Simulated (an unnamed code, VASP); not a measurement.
**GaSb3 in VASP and in the unnamed code**

```
Ga Sb
1.0
     0.00000    3.71954    3.52613
     3.71954    0.00000    3.52613
     3.71954    3.71954    0.00000
Ga Sb
1 3
Cartesian
  0.0000 0.0000 0.0000
  1.8598 1.8598 1.7631
  5.5793 5.5793 5.2892
  3.7195 3.7195 3.5261
```

Alike in both runs: task single point; functional LDA; k mesh 10 × 10 × 10; occupations gaussian, width 0.15 eV; no spin polarisation.

|  | VASP | unnamed code |
| --- | --- | --- |
| version | VASP 6.6.1 | unnamed code |
| potentials or method | VASP PAW LDA potentials, release 64 (Ga_d, Sb), cutoff 520 eV | scalar-relativistic, plane waves, PAW |
| valence electrons in the cell | 28 | 58 |

|  | VASP | unnamed code | unnamed code less VASP |
| --- | --- | --- | --- |
| gap on the k mesh at the Fermi level (eV) | none | none | - |
| pressure (GPa) | -1.4 | -1.5 | -0.09 |
| traceless stress, the component that is largest in VASP (GPa) | 0.73 | 0.70 | -0.023 |

LDA's correlation is that of Perdew and Zunger in VASP and of Perdew and Wang (1992) in the unnamed code. A gap of «none» marks a metal or a gap that the smearing closes. VASP's potentials hold 28 valence electrons a cell and the unnamed code's 58, so a difference there can come from the potentials and not from the codes.

Neither program's run includes spin-orbit coupling.

Time and hardware:

|  | VASP | unnamed code |
| --- | --- | --- |
| wall time | not given | 19 s |
| run on | 1 core | 2 threads |
| processor | AMD EPYC 7R43 (Zen 3) | Arm Neoverse N1 |
| launch command | `mpirun -np 1 vasp_std > vasp.out` | `dft run input.yaml --threads 2 --pin off --max-ram 4096MiB --backend cpu --events-out ev --progress --plain --runs-dir out` |

Each time is that of a single run on a host shared with other jobs, which can slow it. A time includes anything else that the run computed. The unnamed code was a development build. These times show the scale of the cost.
